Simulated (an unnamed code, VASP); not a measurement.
One calculation of WC, two programs

```
W C
1.0
     2.89901    0.00000    0.00000
    -1.44951    2.51062    0.00000
     0.00000    0.00000    2.82690
W C
1 1
Direct
  0.00000 0.00000 0.00000
  0.33333 0.66667 0.50000
```

Alike in both runs: functional PBEsol; k mesh 30 × 30 × 26; occupations gaussian, width 0.2 eV; no spin polarisation.

The unnamed code relaxed the structure, and its values are those at the end. VASP's run is a single point on that final structure, the one shown.

|  | VASP | unnamed code |
| --- | --- | --- |
| version | VASP 6.6.1 | unnamed code |
| potentials or method | VASP PAW PBE potentials, release 64 (W_sv, C) | scalar-relativistic, plane waves, PAW |
| plane-wave cutoff (eV) | 520 | 420 |
| valence electrons in the cell | 18 | 18 |

```csv
,VASP,unnamed code,unnamed code less VASP
gap on the k mesh at the Fermi level (eV),none,none,-
pressure (GPa),1.3,0.0,-1.29
```

VASP's potentials were made for PBE, not for PBEsol. A gap of «none» marks a metal or a gap that the smearing closes.

Neither program's run includes spin-orbit coupling.

Time and hardware:

|  | unnamed code | VASP |
| --- | --- | --- |
| wall time | 72 s | not given |
| run on | 8 threads | 1 core |
| processor | Arm Neoverse N1 | Intel Xeon Platinum 8375C (Ice Lake) |
| launch command | `dft run input.yaml --threads 8 --pin off --max-ram 24576MiB --backend cpu --events-out ev --progress --plain --runs-dir out` | `mpirun -np 1 vasp_std > vasp.out` |

Each run was timed once on a shared host, so it is rough. The unnamed code's time covers its whole relaxation, of 8 steps. The unnamed code was a development build. These times show the scale of the cost.
